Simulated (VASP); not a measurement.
# In3Se (P-3m1) in VASP: single point with PBE

Aim: the single point of In3Se with PBE.

Everything below comes from runs of VASP 6.6.1. Logs are shortened: lines on timing, memory, paths and dates and some standing lists are left out, and cuts for length are marked.

## (1) The cell of the first run

The structure is trigonal, space group P-3m1 (No. 164). Conventional cell: a = 4.016 Å, b = 4.016 Å, c = 8.227 Å, α = 90.00°, β = 90.00°, γ = 120.00°. Within 4.3 Å of In (site symmetry -3m) lie 12 In at 3.25 to 4.02 Å and 2 Se at 4.11 Å. Within 4.1 Å of In (site symmetry 3m) lie 3 Se at 2.95 Å and 9 In at 3.25 to 4.02 Å. Within 4.2 Å of Se (site symmetry -3m) lie 8 In at 2.95 to 4.11 Å and 6 Se at 4.02 Å.

## (2) Single point, PBE

Input file INCAR:

```
  PREC = Accurate
  ENCUT = 520
  EDIFF = 1E-6
  ISMEAR = 0
  SIGMA = 0.2
  LREAL = False
  LASPH = True
  NELM = 100
  ALGO = Normal
  ISIF = 2
  LWAVE = False
  LCHARG = False
  GGA = PE
  NBANDS = 55
```

Input file KPOINTS:

```
Automatic mesh
0
Gamma
  6 4 4
```

Input file POSCAR:

```
In3Se
1.0
    2.0079655099     -3.4778982829      0.0000000000
   -6.0238965296     -3.4778982829      0.0000000000
    0.0000000000      0.0000000000     -8.2266370000
In Se
6 2
Direct
    0.0000000000      0.0000000000      0.5000000000
    0.5000000000      0.5000000000      0.5000000000
    0.5000000000      0.8333333333      0.7776910000
    0.0000000000      0.3333333333      0.7776910000
    0.0000000000      0.6666666667      0.2223090000
    0.5000000000      0.1666666667      0.2223090000
    0.0000000000      0.0000000000      0.0000000000
    0.5000000000      0.5000000000      0.0000000000
```

Potentials or basis: VASP PAW PBE potentials, release 64 (In_d, Se).

On the command line:

```console
$ cat potpaw_PBE.64/In_d/POTCAR potpaw_PBE.64/Se/POTCAR > POTCAR
$ mpirun -np 1 vasp_std > vasp.out
```

OUTCAR:

```text
PREC = Accurate
   ENCUT = 520
   EDIFF = 1E-6
   ISMEAR = 0
   LREAL = False
   LASPH = True
   NELM = 100
   ISIF = 2
   GGA = PE

 ion  position               nearest neighbor table
   1  0.000  0.000  0.500-   4 3.25   5 3.25   6 3.25   3 3.25   3 3.25   6 3.25   2 4.02   2 4.02
                             2 4.02   2 4.02
   2  0.500  0.500  0.500-   3 3.25   6 3.25   5 3.25   4 3.25   4 3.25   5 3.25   1 4.02   1 4.02
                             1 4.02   1 4.02
   3  0.500  0.833  0.778-   8 2.95   7 2.95   7 2.95   2 3.25   1 3.25   1 3.25   4 4.02   4 4.02
                             4 4.02   4 4.02
   4  0.000  0.333  0.778-   7 2.95   8 2.95   8 2.95   1 3.25   2 3.25   2 3.25   3 4.02   3 4.02
                             3 4.02   3 4.02
   5  0.000  0.667  0.222-   7 2.95   8 2.95   8 2.95   1 3.25   2 3.25   2 3.25   6 4.02   6 4.02
                             6 4.02   6 4.02
   6  0.500  0.167  0.222-   8 2.95   7 2.95   7 2.95   2 3.25   1 3.25   1 3.25   5 4.02   5 4.02
                             5 4.02   5 4.02
   7  0.000  0.000  0.000-   4 2.95   5 2.95   6 2.95   3 2.95   3 2.95   6 2.95
   8  0.500  0.500  0.000-   3 2.95   6 2.95   5 2.95   4 2.95   4 2.95   5 2.95

  LATTYP: Found a simple orthorhombic cell.
 ALAT       =     4.0159310197
 B/A-ratio  =     1.7320508076
 C/A-ratio  =     2.0485005742

  Lattice vectors:

 A1 = (   2.0079655099,  -3.4778982829,   0.0000000000)
 A2 = (  -6.0238965296,  -3.4778982829,   0.0000000000)
 A3 = (   0.0000000000,   0.0000000000,  -8.2266370000)

Analysis of symmetry for initial positions (statically):
=====================================================================
 Subroutine PRICEL returns following result:

  LATTYP: Found a hexagonal cell.
 ALAT       =     4.0159310197
 C/A-ratio  =     2.0485005742

  Lattice vectors:

 A1 = (  -2.0079655099,   3.4778982829,   0.0000000000)
 A2 = (   4.0159310197,   0.0000000000,   0.0000000000)
 A3 = (   0.0000000000,   0.0000000000,  -8.2266370000)

   2 primitive cells build up your supercell.

 Routine SETGRP: Setting up the symmetry group for a
 simple orthorhombic supercell.

 Subroutine GETGRP returns: Found  4 space group operations
 (whereof  4 operations were pure point group operations)
 out of a pool of  8 trial point group operations.

The static configuration has the point symmetry C_2h.

Analysis of symmetry for dynamics (positions and initial velocities):
=====================================================================
 Subroutine PRICEL returns following result:

  LATTYP: Found a hexagonal cell.
 ALAT       =     4.0159310197
 C/A-ratio  =     2.0485005742

  Lattice vectors:

 A1 = (  -2.0079655099,   3.4778982829,   0.0000000000)
 A2 = (   4.0159310197,   0.0000000000,   0.0000000000)
 A3 = (   0.0000000000,   0.0000000000,  -8.2266370000)

   2 primitive cells build up your supercell.

 Routine SETGRP: Setting up the symmetry group for a
 simple orthorhombic supercell.

 Subroutine GETGRP returns: Found  4 space group operations
 (whereof  4 operations were pure point group operations)
 out of a pool of  8 trial point group operations.

The dynamic configuration has the point symmetry C_2h.

 Subroutine INISYM returns: Found  4 space group operations
 (whereof  4 operations are pure point group operations),
 and found     2 'primitive' translations

----------------------------------------------------------------------------------------

                                     Primitive cell

  volume of cell :     114.9014

  direct lattice vectors                    reciprocal lattice vectors
    -2.007965510  3.477898283  0.000000000     0.000000000  0.287529973  0.000000000
     4.015931020  0.000000000  0.000000000     0.249008261  0.143764987  0.000000000
     0.000000000  0.000000000 -8.226637000     0.000000000  0.000000000 -0.121556354

  length of vectors
     4.015931020  4.015931020  8.226637000     0.287529973  0.287529973  0.121556354

  position of ions in fractional coordinates (direct lattice)
     0.000000000  0.000000000  0.500000000
     0.666666667  0.333333333  0.777691000
     0.333333333  0.666666667  0.222309000
     0.000000000  0.000000000  0.000000000

  ion indices of the primitive-cell ions
   primitive index   ion index
                 1           1
                 2           4
                 3           5
                 4           7

----------------------------------------------------------------------------------------

 KPOINTS: Automatic mesh

Automatic generation of k-mesh.
 Grid dimensions read from file:
 generate k-points for:    6    4    4

 Generating k-lattice:

  Cartesian coordinates                     Fractional coordinates (reciprocal lattice)
     0.020750688 -0.035941247  0.000000000     0.166666667  0.000000000  0.000000000
    -0.031126033 -0.017970623  0.000000000     0.000000000  0.250000000  0.000000000
     0.000000000  0.000000000 -0.030389089     0.000000000  0.000000000  0.250000000

  Length of vectors
     0.041501377  0.035941247  0.030389089

  Shift w.r.t. Gamma in fractional coordinates (k-lattice)
     0.000000000  0.000000000  0.000000000

 Subroutine IBZKPT returns following result:
 ===========================================

 Found     40 irreducible k-points:

 Following reciprocal coordinates:
            Coordinates               Weight
  0.000000  0.000000  0.000000      1.000000
  0.166667  0.000000  0.000000      2.000000
  0.333333  0.000000  0.000000      2.000000
  0.500000  0.000000  0.000000      1.000000
 -0.000000  0.250000  0.000000      2.000000
  0.166667  0.250000  0.000000      4.000000
[... 16 lines left out ...]
  0.500000  0.250000  0.250000      2.000000
  0.500000  0.250000 -0.250000      2.000000
 [... further k-points ...]
   k-points           NKPTS =     40   k-points in BZ     NKDIM =     40   number of bands    NBANDS=     55
   number of dos      NEDOS =    301   number of ions     NIONS =      8
   total plane-waves  NPLWV = 103680
   dimension x,y,z NGX =    30 NGY =   54 NGZ =   64
   dimension x,y,z NGXF=    60 NGYF=  108 NGZF=  128
   ions per type =               6   2
   NGX,Y,Z   is equivalent  to a cutoff of  12.42, 12.91, 12.93 a.u.
   NGXF,Y,Z  is equivalent  to a cutoff of  24.84, 25.81, 25.87 a.u.
 SYSTEM =  unknown system
   PREC   = accura    normal or accurate (medium, high low for compatibility)
   ISTART =      0    job   : 0-new  1-cont  2-samecut
   ICHARG =      2    charge: 1-file 2-atom 10-const
   ISPIN  =      1    spin polarized calculation?
   LNONCOLLINEAR =      F non collinear calculations
   LSORBIT =      F    spin-orbit coupling
   LASPH  =      T    aspherical Exc in radial PAW
   ENCUT  =  520.0 eV  38.22 Ry    6.18 a.u.   7.47 12.93 15.30*2*pi/ulx,y,z
   NELM   =    100;   NELMIN=  2; NELMDL= -5     # of ELM steps
   EDIFF  = 0.1E-05   stopping-criterion for ELM
   LREAL  =      F    real-space projection
   EDIFFG = 0.1E-04   stopping-criterion for IOM
   NSW    =      0    number of steps for IOM
   IBRION =     -1    ionic relax: 0-MD 1-quasi-New 2-CG
   NFREE  =      0    steps in history (QN), initial steepest desc. (CG)
   ISIF   =      2    stress and relaxation
   ISYM   =      2    0-nonsym 1-usesym 2-fastsym
   POTIM  = 0.5000    time-step for ionic-motion
   TEBEG  =    0.0;   TEEND  =   0.0 temperature during run
   PSTRESS=    0.0 pullay stress
   NELECT =      90.0000    total number of electrons
   NUPDOWN=      -1.0000    fix difference up-down
   EMIN   =  10.00;   EMAX   =-10.00  energy-range for DOS
   EFERMI =   0.00;   METHOD = LEGACY
   ISMEAR =     0;   SIGMA  =   0.20  broadening in eV -4-tet -1-fermi 0-gaus
   EFERMI_NEDOS =   21; number of points for ismear=-14 and -15
   IALGO  =     38    algorithm
   IMIX   =      4    mixing-type and parameters
     AMIX     =   0.40;   BMIX     =  1.00
     AMIX_MAG =   1.60;   BMIX_MAG =  1.00
  volume/ion in A,a.u.               =      28.73       193.85
  Fermi-wavevector in a.u.,A,eV,Ry     =   1.197762  2.263442 19.519377  1.434634
  Thomas-Fermi vector in A             =   2.333668
   LORBIT       =      0    0 simple, 1 ext, 2 COOP (PROOUT), +10 PAW based schemes
   GGA     = PE    functional components
   LHFCALC =     F    Hartree Fock is set to
   AEXX    =    0.0000 exact exchange contribution
   IVDW    =     0    specifies the selected vdW correction
   LEPSILON=     F    determine dielectric tensor
   LRPA    =     F    only Hartree local field effects (RPA)
 non-spin polarized calculation
 Gauss-broadening in eV      SIGMA  =   0.20
  energy-cutoff  :      520.00
  volume of cell :      229.80
 maximum number of plane-waves:      6248
 NGX is ok and might be reduce to    30
   NGX = 15   NGY = 25   NGZ = 31

 number of electron      90.0000017 magnetization

 Free energy of the ion-electron system (eV)
  ---------------------------------------------------
  ext. energy  EPLUGINS =         0.00000000
  ---------------------------------------------------
  free energy    TOTEN  =       -23.76929663 eV

  energy without entropy =      -23.69448499  energy(sigma->0) =      -23.73189081

 E-fermi :   5.6415     XC(G=0):  -9.4922

 val. band max:        5.6403296636   @ k =   0.1667   0.0000   0.2500
 cond. band min:       5.6710940510   @ k =  -0.1667   0.2500  -0.2500
 fundamental gap:      0.0307643874
 Fermi energy:         5.6414961400

 k-point     1 :       0.0000    0.0000    0.0000
  band No.  band energies     occupation
      1      -9.1879      2.00000
      2      -9.0926      2.00000
      3      -9.0924      2.00000
      4      -9.0771      2.00000
      5      -9.0678      2.00000
      6      -9.0110      2.00000
[... 47 lines left out ...]
     54       9.6195      0.00000
     55       9.9135      0.00000

 k-point     2 :       0.1667    0.0000    0.0000
  band No.  band energies     occupation
      1      -9.1757      2.00000
      2      -9.0887      2.00000
      3      -9.0843      2.00000
      4      -9.0783      2.00000
      5      -9.0562      2.00000
      6      -9.0180      2.00000
[... 47 lines left out ...]
     54       9.5968      0.00000
     55       9.8132      0.00000

 k-point     3 :       0.3333    0.0000    0.0000
  band No.  band energies     occupation
      1      -9.1646      2.00000
      2      -9.1125      2.00000
      3      -9.0748      2.00000
      4      -9.0702      2.00000
      5      -9.0700      2.00000
      6      -9.0610      2.00000
[... 1152 lines left out ...]
 k-point    23 :       0.5000    0.2500    0.2500
  band No.  band energies     occupation
      1      -9.1673      2.00000
      2      -9.1673      2.00000
      3      -9.0804      2.00000
      4      -9.0804      2.00000
      5      -9.0542      2.00000
      6      -9.0542      2.00000
[... 47 lines left out ...]
     54       8.7783      0.00000
     55      10.0236      0.00000

 k-point    24 :       0.5000    0.2500   -0.2500
  band No.  band energies     occupation
      1      -9.1670      2.00000
      2      -9.1670      2.00000
      3      -9.0829      2.00000
      4      -9.0829      2.00000
      5      -9.0547      2.00000
      6      -9.0547      2.00000
[... 47 lines left out ...]
     54       8.5262      0.00000
     55      10.7749      0.00000

 [... further k-points ...]

------------------------ aborting loop because EDIFF is reached ----------------------------------------

  FORCE on cell =-STRESS in cart. coord.  units (eV):
  Direction    XX          YY          ZZ          XY          YZ          ZX
  --------------------------------------------------------------------------------------
  -------------------------------------------------------------------------------------
  Total       -0.3152035     -0.3120548      0.2036443     -0.0027269      0.0055544      0.0096205
  in kB       -2.1975875     -2.1756348      1.4198006     -0.0190116      0.0387249      0.0670737
  external PRESSURE =      -0.9844739 kB  Pullay stress =       0.0000000 kB

 VOLUME and BASIS-vectors are now :
 -----------------------------------------------------------------------------
  energy-cutoff  :      520.00
  volume of cell :      229.80
      direct lattice vectors                 reciprocal lattice vectors
     2.007965510 -3.477898283  0.000000000     0.124504131 -0.215647480  0.000000000
    -6.023896530 -3.477898283  0.000000000    -0.124504131 -0.071882493  0.000000000
     0.000000000  0.000000000 -8.226637000     0.000000000  0.000000000 -0.121556354

 POSITION                                       TOTAL-FORCE (eV/Angst)
 -----------------------------------------------------------------------------------
      0.00000      0.00000     -4.11332        -0.000000     -0.000000      0.000000
     -2.00797     -3.47790     -4.11332        -0.000000     -0.000000     -0.000000
     -4.01593     -4.63720     -6.39778         0.007982      0.004608     -0.002746
     -2.00797     -1.15930     -6.39778         0.007982      0.004608     -0.002746
     -4.01593     -2.31860     -1.82886        -0.007982     -0.004608      0.002746
     -0.00000     -2.31860     -1.82886        -0.007982     -0.004608      0.002746
      0.00000      0.00000      0.00000        -0.000000     -0.000000      0.000000
     -2.00797     -3.47790      0.00000        -0.000000     -0.000000     -0.000000
 -----------------------------------------------------------------------------------
    total drift:                               -0.000000     -0.000000     -0.000000

  FREE ENERGIE OF THE ION-ELECTRON SYSTEM (eV)
  ---------------------------------------------------
  free  energy   TOTEN  =       -23.7692966274 eV

  energy  without entropy=      -23.6944849921  energy(sigma->0) =      -23.73189081
```

It took 8.5 min on 1 thread of Intel Xeon Platinum 8175M at 2.50GHz (Skylake/Cascade Lake), shared host; peak memory 0.53 GiB.

What came out:

* Free energy: -23.7693 eV
* Pressure: -0.1 GPa
* Largest force: 0.010 eV/Å
* Band gap on the k mesh: zero (bands 45 and 46 overlap by 2.18 eV)

Forces in eV/Å, atoms in the order of the input:
```
In   0.000  0.000  0.000
In   0.000  0.000  0.000
In   0.008  0.005 -0.003
In   0.008  0.005 -0.003
In  -0.008 -0.005  0.003
In  -0.008 -0.005  0.003
Se   0.000  0.000  0.000
Se   0.000  0.000  0.000
```

Stress tensor (GPa, compression positive):
```
-0.22  0.00  0.01
 0.00 -0.22  0.00
 0.01  0.00  0.14
```

Caveat: spin-orbit coupling is left out, which moves the levels of the heavy elements.

The gap in the log of VASP goes by the Fermi energy; the results here count the filled bands.